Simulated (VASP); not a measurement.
# Al2O3 (R3m) in VASP: a series of runs

The runs below take Al2O3 through single point, with PBEsol.

Program: VASP 6.6.1. These are calculated values, not measurements. Logs are shortened: lines on timing, memory, paths and dates and some standing lists are left out, and cuts for length are marked.

**1. The cell of the first run**

It takes space group R3m (No. 160, trigonal). The conventional cell has a = 3.002 Å, b = 3.002 Å, c = 16.781 Å, α = 90.00°, β = 90.00°, γ = 120.00°. Within 2.6 Å of Al (site symmetry 3m) lie 6 O at 1.95 to 1.97 Å. Within 2.3 Å of Al (site symmetry 3m) lie 5 O at 1.73 to 1.90 Å. O (site symmetry 3m) has 3 Al at 1.73 Å within 2.3 Å. O (site symmetry 3m) has 4 Al at 1.86 to 1.97 Å and 6 O at 2.52 to 2.57 Å within 2.6 Å. O (site symmetry 3m) has 4 Al at 1.90 to 1.95 Å and 6 O at 2.52 to 2.55 Å within 2.6 Å.

**2. Single point, PBEsol**

File INCAR:

```
SYSTEM = Al2O3
PREC = Accurate ; ENCUT = 600
EDIFF = 1E-6 ; ISMEAR = 0
SIGMA = 0.05 ; LREAL = .False.
LASPH = .True. ; NELM = 120
ALGO = Normal ; ISIF = 2
LWAVE = .False. ; LCHARG = .False.
GGA = PS ; NBANDS = 20
GGA_COMPAT = .False.
```

File KPOINTS:

```
regular mesh
0
Gamma
  7 7 7
  0 0 0
```

File POSCAR:

```
Al2O3
1.0
    1.5008430000      0.8665120000      5.5937125800
   -1.5008430000      0.8665120000      5.5937125800
    0.0000000000     -1.7330250000      5.5937125800
Al O
2 3
Direct
    0.8070610000      0.8070610000      0.8070610000
    0.3067400000      0.3067400000      0.3067400000
    0.9718270000      0.9718270000      0.9718270000
    0.4178760000      0.4178760000      0.4178760000
    0.1934950000      0.1934950000      0.1934950000
```

Potentials or basis: VASP PAW PBE potentials, release 64 (Al, O).

Command:

```bash
> cat potpaw_PBE.64/Al/POTCAR potpaw_PBE.64/O/POTCAR > POTCAR
> mpirun -np 1 vasp_std > vasp.out
```

OUTCAR:

```text
SYSTEM = Al2O3
   PREC = Accurate
   ENCUT = 600
   EDIFF = 1E-6
   ISMEAR = 0
   LREAL = .False.
   LASPH = .True.
   NELM = 120
   ISIF = 2
   GGA = PS

 ion  position               nearest neighbor table
   1  0.807  0.807  0.807-   5 1.95   5 1.95   5 1.95   4 1.97   4 1.97   4 1.97   2 3.29   2 3.29
                             2 3.29   2 3.29   2 3.29   2 3.29
   2  0.307  0.307  0.307-   3 1.73   3 1.73   3 1.73   4 1.86   5 1.90   1 3.29   1 3.29   1 3.29
                             1 3.29   1 3.29   1 3.29
   3  0.972  0.972  0.972-   2 1.73   2 1.73   2 1.73
   4  0.418  0.418  0.418-   2 1.86   1 1.97   1 1.97   1 1.97
   5  0.193  0.193  0.193-   2 1.90   1 1.95   1 1.95   1 1.95

  LATTYP: Found a trigonal (rhomboedric) cell.
 ALAT       =     5.8560219590
 COS(alpha) =     0.8686302783

  Lattice vectors:

 A1 = (   1.5008430000,   0.8665120000,   5.5937125800)
 A2 = (  -1.5008430000,   0.8665120000,   5.5937125800)
 A3 = (   0.0000000000,  -1.7330250000,   5.5937125800)

Analysis of symmetry for initial positions (statically):
=====================================================================
 Subroutine PRICEL returns:
 Original cell was already a primitive cell.

 Routine SETGRP: Setting up the symmetry group for a
 trigonal (rhombohedral) supercell.

 Subroutine GETGRP returns: Found  6 space group operations
 (whereof  6 operations were pure point group operations)
 out of a pool of 12 trial point group operations.

The static configuration has the point symmetry C_3v.

Analysis of symmetry for dynamics (positions and initial velocities):
=====================================================================
 Subroutine PRICEL returns:
 Original cell was already a primitive cell.

 Routine SETGRP: Setting up the symmetry group for a
 trigonal (rhombohedral) supercell.

 Subroutine GETGRP returns: Found  6 space group operations
 (whereof  6 operations were pure point group operations)
 out of a pool of 12 trial point group operations.

The dynamic configuration has the point symmetry C_3v.

 Subroutine INISYM returns: Found  6 space group operations
 (whereof  6 operations are pure point group operations),
 and found     1 'primitive' translations

----------------------------------------------------------------------------------------

                                     Primitive cell

  volume of cell :      43.6477

  direct lattice vectors                    reciprocal lattice vectors
     1.500843000  0.866512000  5.593712580     0.333146105  0.192341944  0.059590727
    -1.500843000  0.866512000  5.593712580    -0.333146105  0.192341944  0.059590727
     0.000000000 -1.733025000  5.593712580     0.000000000 -0.384683888  0.059590692

  length of vectors
     5.856021959  5.856021959  5.856022206     0.389272148  0.389272148  0.389272070

  position of ions in fractional coordinates (direct lattice)
     0.807061000  0.807061000  0.807061000
     0.306740000  0.306740000  0.306740000
     0.971827000  0.971827000  0.971827000
     0.417876000  0.417876000  0.417876000
     0.193495000  0.193495000  0.193495000

  ion indices of the primitive-cell ions
   primitive index   ion index
                 1           1
                 2           2
                 3           3
                 4           4
                 5           5

----------------------------------------------------------------------------------------

 KPOINTS: regular mesh

Automatic generation of k-mesh.
 Grid dimensions read from file:
 generate k-points for:    7    7    7

 Generating k-lattice:

  Cartesian coordinates                     Fractional coordinates (reciprocal lattice)
     0.047592301  0.027477421  0.008512961     0.142857143  0.000000000  0.000000000
    -0.047592301  0.027477421  0.008512961     0.000000000  0.142857143  0.000000000
     0.000000000 -0.054954841  0.008512956    -0.000000000 -0.000000000  0.142857143

  Length of vectors
     0.055610307  0.055610307  0.055610296

  Shift w.r.t. Gamma in fractional coordinates (k-lattice)
     0.000000000  0.000000000  0.000000000

 Subroutine IBZKPT returns following result:
 ===========================================

 Found     44 irreducible k-points:

 Following reciprocal coordinates:
            Coordinates               Weight
  0.000000  0.000000  0.000000      1.000000
  0.142857  0.000000  0.000000      6.000000
  0.285714  0.000000  0.000000      6.000000
  0.428571  0.000000  0.000000      6.000000
  0.142857  0.142857  0.000000      6.000000
  0.285714  0.142857  0.000000     12.000000
[... 16 lines left out ...]
  0.285714  0.285714  0.142857      6.000000
  0.428571  0.285714  0.142857     12.000000
 [... further k-points ...]
   k-points           NKPTS =     44   k-points in BZ     NKDIM =     44   number of bands    NBANDS=     20
   number of dos      NEDOS =    301   number of ions     NIONS =      5
   total plane-waves  NPLWV = 110592
   dimension x,y,z NGX =    48 NGY =   48 NGZ =   48
   dimension x,y,z NGXF=    96 NGYF=   96 NGZF=   96
   ions per type =               2   3
   NGX,Y,Z   is equivalent  to a cutoff of  13.63, 13.63, 13.63 a.u.
   NGXF,Y,Z  is equivalent  to a cutoff of  27.25, 27.25, 27.25 a.u.
 SYSTEM =  Al2O3
   PREC   = accura    normal or accurate (medium, high low for compatibility)
   ISTART =      0    job   : 0-new  1-cont  2-samecut
   ICHARG =      2    charge: 1-file 2-atom 10-const
   ISPIN  =      1    spin polarized calculation?
   LNONCOLLINEAR =      F non collinear calculations
   LSORBIT =      F    spin-orbit coupling
   LASPH  =      T    aspherical Exc in radial PAW
   ENCUT  =  600.0 eV  44.10 Ry    6.64 a.u.  11.70 11.70 11.70*2*pi/ulx,y,z
   NELM   =    120;   NELMIN=  2; NELMDL= -5     # of ELM steps
   EDIFF  = 0.1E-05   stopping-criterion for ELM
   LREAL  =      F    real-space projection
   EDIFFG = 0.1E-04   stopping-criterion for IOM
   NSW    =      0    number of steps for IOM
   IBRION =     -1    ionic relax: 0-MD 1-quasi-New 2-CG
   NFREE  =      0    steps in history (QN), initial steepest desc. (CG)
   ISIF   =      2    stress and relaxation
   ISYM   =      2    0-nonsym 1-usesym 2-fastsym
   POTIM  = 0.5000    time-step for ionic-motion
   TEBEG  =    0.0;   TEEND  =   0.0 temperature during run
   PSTRESS=    0.0 pullay stress
   NELECT =      24.0000    total number of electrons
   NUPDOWN=      -1.0000    fix difference up-down
   EMIN   =  10.00;   EMAX   =-10.00  energy-range for DOS
   EFERMI =   0.00;   METHOD = LEGACY
   ISMEAR =     0;   SIGMA  =   0.05  broadening in eV -4-tet -1-fermi 0-gaus
   EFERMI_NEDOS =   21; number of points for ismear=-14 and -15
   IALGO  =     38    algorithm
   IMIX   =      4    mixing-type and parameters
     AMIX     =   0.40;   BMIX     =  1.00
     AMIX_MAG =   1.60;   BMIX_MAG =  1.00
  volume/ion in A,a.u.               =       8.73        58.91
  Fermi-wavevector in a.u.,A,eV,Ry     =   1.341194  2.534488 24.474160  1.798800
  Thomas-Fermi vector in A             =   2.469446
   LORBIT       =      0    0 simple, 1 ext, 2 COOP (PROOUT), +10 PAW based schemes
   GGA     = PS    functional components
   LHFCALC =     F    Hartree Fock is set to
   AEXX    =    0.0000 exact exchange contribution
   IVDW    =     0    specifies the selected vdW correction
   LEPSILON=     F    determine dielectric tensor
   LRPA    =     F    only Hartree local field effects (RPA)
 non-spin polarized calculation
 Gauss-broadening in eV      SIGMA  =   0.05
  energy-cutoff  :      600.00
  volume of cell :       43.65
 maximum number of plane-waves:      1470
   NGX = 23   NGY = 23   NGZ = 23

 number of electron      24.0000000 magnetization

 Free energy of the ion-electron system (eV)
  ---------------------------------------------------
  ext. energy  EPLUGINS =         0.00000000
  ---------------------------------------------------
  free energy    TOTEN  =       -38.72117937 eV

  energy without entropy =      -38.72117937  energy(sigma->0) =      -38.72117937

 E-fermi :   6.8855     XC(G=0): -11.7645

 val. band max:        6.6329393559   @ k =   0.0000   0.0000   0.0000
 cond. band min:      10.9596706341   @ k =   0.0000   0.0000   0.0000
 fundamental gap:      4.3267312781
 Fermi energy:         6.8854932635

 k-point     1 :       0.0000    0.0000    0.0000
  band No.  band energies     occupation
      1     -13.3365      2.00000
      2     -11.4426      2.00000
      3     -10.4320      2.00000
      4       1.3844      2.00000
      5       2.1260      2.00000
      6       2.8066      2.00000
[... 12 lines left out ...]
     19      20.4074      0.00000
     20      20.8844      0.00000

 k-point     2 :       0.1429    0.0000    0.0000
  band No.  band energies     occupation
      1     -13.1107      2.00000
      2     -11.3462      2.00000
      3     -10.3471      2.00000
      4       0.9070      2.00000
      5       1.8332      2.00000
      6       2.6693      2.00000
[... 12 lines left out ...]
     19      20.6598      0.00000
     20      20.9884      0.00000

 k-point     3 :       0.2857    0.0000    0.0000
  band No.  band energies     occupation
      1     -12.5194      2.00000
      2     -11.1056      2.00000
      3     -10.2215      2.00000
      4      -0.0571      2.00000
      5       1.1023      2.00000
      6       2.1763      2.00000
[... 12 lines left out ...]
     19      20.9340      0.00000
     20      21.2290      0.00000

 k-point     4 :       0.4286    0.0000    0.0000
  band No.  band energies     occupation
      1     -11.8935      2.00000
      2     -10.8611      2.00000
      3     -10.2816      2.00000
      4      -0.8221      2.00000
      5       0.6168      2.00000
      6       1.3767      2.00000
[... 429 lines left out ...]
 k-point    23 :       0.2857    0.2857    0.1429
  band No.  band energies     occupation
      1     -12.9910      2.00000
      2     -11.7120      2.00000
      3     -10.0764      2.00000
      4       0.7566      2.00000
      5       1.9002      2.00000
      6       2.6237      2.00000
[... 12 lines left out ...]
     19      20.7966      0.00000
     20      20.9497      0.00000

 k-point    24 :       0.4286    0.2857    0.1429
  band No.  band energies     occupation
      1     -12.5661      2.00000
      2     -11.5217      2.00000
      3     -10.0245      2.00000
      4       0.5522      2.00000
      5       1.2961      2.00000
      6       2.0094      2.00000
[... 12 lines left out ...]
     19      20.7134      0.00000
     20      21.0351      0.00000

 [... further k-points ...]

------------------------ aborting loop because EDIFF is reached ----------------------------------------

  FORCE on cell =-STRESS in cart. coord.  units (eV):
  Direction    XX          YY          ZZ          XY          YZ          ZX
  --------------------------------------------------------------------------------------
  -------------------------------------------------------------------------------------
  Total        1.8028969      1.8028979      4.0740083     -0.0000000     -0.0000002      0.0000000
  in kB       66.1789805     66.1790146    149.5447195     -0.0000000     -0.0000089      0.0000000
  external PRESSURE =      93.9675716 kB  Pullay stress =       0.0000000 kB

 VOLUME and BASIS-vectors are now :
 -----------------------------------------------------------------------------
  energy-cutoff  :      600.00
  volume of cell :       43.65
      direct lattice vectors                 reciprocal lattice vectors
     1.500843000  0.866512000  5.593712580     0.333146105  0.192341944  0.059590727
    -1.500843000  0.866512000  5.593712580    -0.333146105  0.192341944  0.059590727
     0.000000000 -1.733025000  5.593712580     0.000000000 -0.384683888  0.059590692

 POSITION                                       TOTAL-FORCE (eV/Angst)
 -----------------------------------------------------------------------------------
      0.00000     -0.00000     13.54340         0.000000     -0.000000      0.092464
      0.00000     -0.00000      5.14745         0.000000      0.000000     -0.114575
      0.00000     -0.00000     16.30836         0.000000      0.000000     -0.028493
      0.00000     -0.00000      7.01243         0.000000     -0.000000      0.123435
      0.00000     -0.00000      3.24707         0.000000      0.000000     -0.072831
 -----------------------------------------------------------------------------------
    total drift:                               -0.000000      0.000029     -0.000116

  FREE ENERGIE OF THE ION-ELECTRON SYSTEM (eV)
  ---------------------------------------------------
  free  energy   TOTEN  =       -38.7211793676 eV

  energy  without entropy=      -38.7211793676  energy(sigma->0) =      -38.72117937
```

Run time: 2.3 min. Hardware: 1 thread of Intel Xeon Platinum 8375C at 2.90GHz (Ice Lake), shared host; peak memory 0.3 GiB.

Results:

- Free energy: -38.7212 eV
- Pressure: 9.4 GPa
- Largest force: 0.123 eV/Å
- Band gap on the k mesh: 4.33 eV

Forces on the atoms (eV/Å):
```
Al   0.000  0.000  0.092
Al   0.000  0.000 -0.115
O    0.000  0.000 -0.028
O    0.000  0.000  0.123
O    0.000  0.000 -0.073
```

Levels at points of the mesh, in eV from the valence-band top:
```tsv
k point	band 9	band 10	band 11	band 12	band 13	band 14	band 15	band 16
(0.00, 0.00, 0.00)	-2.23	-1.23	-1.23	0.00	4.33	7.60	7.96	12.39
```

Caveat: the stress differs along the axes, from 7 to 15 GPa; the PAW data sets were made with another functional, which shifts forces and pressure a little.

**3. Single point, PBEsol**

This run uses another cell than the first one, of 8.86 Å³/atom.

File INCAR:

```
ALGO = Normal ; EDIFF = 1E-6
ENCUT = 600 ; GGA = PS
GGA_COMPAT = F ; ISIF = 2
ISMEAR = 0 ; LASPH = T
LCHARG = F ; LREAL = F
LWAVE = F ; NBANDS = 20
NELM = 120 ; PREC = Accurate
SIGMA = 0.05
```

File KPOINTS:

```
k-points
0
Gamma
  7 7 7
```

POSCAR, as its differences from that of step 2:

```diff
@@ -2,5 +2,5 @@
 1.0
-    1.5008430000      0.8665120000      5.5937125800
-   -1.5008430000      0.8665120000      5.5937125800
-    0.0000000000     -1.7330250000      5.5937125800
+    1.5008430000      0.8665120000      5.6802132900
+   -1.5008430000      0.8665120000      5.6802132900
+    0.0000000000     -1.7330250000      5.6802132900
 Al O
```

Potentials or basis: VASP PAW PBE potentials, release 64 (Al, O).

Command:

```bash
> cat potpaw_PBE.64/Al/POTCAR potpaw_PBE.64/O/POTCAR > POTCAR
> mpirun -np 1 vasp_std > vasp.out
```

Run time: 2.5 min. Hardware: 1 thread of Intel Xeon Platinum 8375C at 2.90GHz (Ice Lake), shared host; peak memory 0.3 GiB.

Results (log left out):

```
Free energy            : -38.7709 eV
Pressure               : 5.8 GPa
Largest force          : 0.054 eV/Å
Band gap on the k mesh : 4.26 eV
```

Forces in eV/Å, atoms in the order of the input:
```
Al   0.000  0.000  0.033
Al   0.000  0.000 -0.054
O    0.000  0.000 -0.019
O    0.000  0.000  0.028
O    0.000  0.000  0.012
```

Stress tensor (GPa, compression positive):
```
4.76 0.00 0.00
0.00 4.76 0.00
0.00 0.00 7.75
```

Levels at points of the mesh, in eV from the valence-band top:
```csv
k point,band 9,band 10,band 11,band 12,band 13,band 14,band 15,band 16
"(0.00, 0.00, 0.00)",-2.08,-1.13,-1.13,0.00,4.26,7.58,7.85,12.39
```

Caveat: the cell stands under pressure; the PAW data sets were made with another functional, which shifts forces and pressure a little. A k mesh can miss the band edges.

(Part 1 of 2 ends here.)
